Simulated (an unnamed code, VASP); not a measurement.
# One calculation of Cd3TeO2, two programs

```
Cd Te O
1.0
     6.32596    0.00000    0.00000
    -3.16298    5.47844    0.00000
     0.00000    0.00000    3.18980
Cd Te O
3 1 2
Direct
  0.00000 0.50000 0.50000
  0.50000 0.00000 0.50000
  0.50000 0.50000 0.50000
  0.00000 0.00000 0.00000
  0.66667 0.33333 0.00000
  0.33333 0.66667 0.00000
```

Change from the starting cell: species swapped into the PrB2Ru3 type (P6/mmm, No. 191).

Alike in both runs: functional PBE; k mesh 3 × 3 × 6; occupations gaussian, width 0.1 eV; no spin polarisation.

The unnamed code relaxed the structure, and its values are those at the end. VASP's run is a single point on that final structure, the one shown.

|  | VASP | unnamed code |
| --- | --- | --- |
| version | VASP 6.6.1 | unnamed code |
| potentials or method | VASP PAW PBE potentials, release 64 (Cd, Te, O) | scalar-relativistic, plane waves, PAW |
| plane-wave cutoff (eV) | 520 | 420 |
| valence electrons in the cell | 54 | 88 |

The unnamed code gave:

| Item | Value |
| --- | --- |
| gap on the k mesh at the Fermi level (eV) | none |
| pressure (GPa) | -0.2 |

Q: Estimate VASP's values.

A: gap on the k mesh at the Fermi level (eV): none; pressure (GPa): 0.3.

A gap of «none» marks a metal or a gap that the smearing closes. The functional is the same, so the differences come from potentials, cutoffs and numerics. VASP's potentials hold 54 valence electrons a cell and the unnamed code's 88, so a difference there can come from the potentials and not from the codes.

The k mesh is coarse, so the values compare programs but aren't converged. Spin-orbit coupling is off throughout.

Time and hardware:

|  | unnamed code | VASP |
| --- | --- | --- |
| wall time | 9.6 s | not given |
| run on | 1 thread | 1 core |
| processor | AMD EPYC 9R45 (Zen 5) | Intel Xeon Platinum 8259CL (Skylake/Cascade Lake) |
| launch command | `dft run input.yaml --threads 1 --pin off --max-ram 2560MiB --backend cpu --events-out ev --progress --plain --runs-dir out` | `mpirun -np 1 vasp_std > vasp.out` |

Each time is that of a single run on a shared host, so it is rough. The unnamed code's time covers its whole relaxation, of 5 steps. The unnamed code was a development build.
